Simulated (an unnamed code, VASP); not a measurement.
# Two plane-wave programs on Os2C3

File INCAR:

```
PREC = Accurate
ENCUT = 700
EDIFF = 1E-7
ISMEAR = 0
SIGMA = 0.1
LREAL = False
LASPH = True
NELM = 120
ALGO = Normal
ISIF = 3
LWAVE = False
LCHARG = False
GGA = PE
IBRION = 2
NSW = 90
EDIFFG = -0.04
GGA_COMPAT = False
NELMIN = 4
```

Contents of KPOINTS:

```
regular mesh
0
Gamma
  6 6 4
```

Contents of POSCAR:

```
Os2C3
1.0
    3.2958544583      0.0000000000      0.0000000000
   -1.6479272291      2.8542936880      0.0000000000
    0.0000000000      0.0000000000      5.1278141698
Os C
2 3
Direct
    0.3333333333      0.6666666667      0.2450000000
    0.6666666667      0.3333333333      0.7550000000
    0.0000000000      0.0000000000      0.0000000000
    0.3333333333      0.6666666667      0.6450000000
    0.6666666667      0.3333333333      0.3550000000
```

Input for the unnamed code:

```yaml
crystal:
  lattice:
    - [3.2958544583, 0.0, 0.0]
    - [-1.6479272291, 2.854293688, 0.0]
    - [0.0, 0.0, 5.1278141698]
  atoms:
    - { symbol: Os, position: [0.3333333333, 0.6666666667, 0.245] }
    - { symbol: Os, position: [0.6666666667, 0.3333333333, 0.755] }
    - { symbol: C, position: [0.0, 0.0, 0.0] }
    - { symbol: C, position: [0.3333333333, 0.6666666667, 0.645] }
    - { symbol: C, position: [0.6666666667, 0.3333333333, 0.355] }
basis:
  ecutwfc: 420
kpoints:
  mp_grid: { grid: [6, 6, 4] }
hamiltonian:
  xc: pbe
scf:
  occupations: { method: gaussian, width: 0.1 }
  lower_state_search: "off"
output:
  forces: true
  stress: true
  eigenvalues: true
relax:
  adjacent_minimum: "off"
  f_tol: 0.04
  max_steps: 70
  cell: { stress_tol: 0.4 }
```

Alike in both runs: task relaxation of cell and atoms; functional PBE; k mesh 6 × 6 × 4; occupations gaussian, width 0.1 eV; no spin polarisation.

|  | VASP | unnamed code |
| --- | --- | --- |
| version | VASP 6.6.1 | unnamed code |
| potentials or method | VASP PAW PBE potentials, release 64 (Os_sv_GW, C) | scalar-relativistic, plane waves, PAW |
| plane-wave cutoff (eV) | 700 | 420 |
| valence electrons in the cell | 44 | 44 |

|  | VASP | unnamed code | unnamed code less VASP |
| --- | --- | --- | --- |
| gap on the k mesh at the Fermi level, each at its own relaxed structure (eV) | none | none | - |
| relaxed volume (Å³/atom) | 10.47 | 10.47 | +0.002 |
| relaxed length of the cell vector where the two differ most in proportion (Å) | 5.521 | 5.525 | +0.0040 |

A gap of «none» marks a metal or a gap that the smearing closes.

The k mesh is coarse, so the values compare programs but aren't converged. Spin-orbit coupling is off throughout.

How long it took:

|  | unnamed code | VASP |
| --- | --- | --- |
| wall time | 9.2 s | not given |
| run on | 1 thread | 1 core |
| processor | Intel Xeon 6975P-C (Granite Rapids) | AMD EPYC 9R45 (Zen 5) |
| launch command | `dft run input.yaml --threads 1 --pin off --max-ram 2560MiB --backend cpu --events-out ev --progress --plain --runs-dir out` | `mpirun -np 1 vasp_std > vasp.out` |

Each time is that of a single run on a host shared with other jobs, which can slow it. The unnamed code's time covers its whole relaxation, of 9 steps. The unnamed code was a development build. These times show the scale of the cost.
